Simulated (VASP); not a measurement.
Input of a VASP 6.6.1 run:

File INCAR:

```
ALGO = Normal
EDIFF = 1E-6
ENCUT = 500
GGA = CA
GGA_COMPAT = False
ISIF = 2
ISMEAR = -1
LASPH = True
LCHARG = False
LREAL = False
LWAVE = False
NBANDS = 19
NELM = 120
PREC = Accurate
SIGMA = 0.1
```

File KPOINTS:

```
k-points
0
Gamma
  5 5 3
```

File POSCAR:

```
TiTeSe
1.0
    3.6851300000      0.0000000000      0.0000000000
   -1.8425600000      3.1914100000      0.0000000000
    0.0000000000      0.0000000000      6.6347500000
Ti Te Se
1 1 1
Direct
    0.0000000000      0.0000000000      0.9787200000
    0.6666666667      0.3333333333      0.2516700000
    0.3333333333      0.6666666667      0.7696200000
```

Potentials or basis: VASP PAW LDA potentials, release 64 (Ti_sv, Te, Se).

Command:

```bash
$ cat potpaw_LDA.64/Ti_sv/POTCAR potpaw_LDA.64/Te/POTCAR potpaw_LDA.64/Se/POTCAR > POTCAR
$ mpirun -np 1 vasp_std > vasp.out
```

Q: What does it give for the band gap on the k mesh?

A: Zero (band 12 reaches 5.38 eV, above the bottom of band 13 at 5.02 eV).

Q: What does it give for the pressure?

A: -4.5 GPa.

Stress tensor (GPa, compression positive):
```
-5.06  0.00  0.00
 0.00 -5.06  0.00
 0.00  0.00 -3.23
```

Caveat: the k points lie up to 0.39 Å⁻¹ apart; spin-orbit coupling is left out, which moves the levels of the heavy elements.

Run time: the LDA single point behind this (3 atoms in its input) took 23 s of wall time on one MPI rank of Intel Xeon 8259CL. The host was shared with other jobs, which can slow a run.
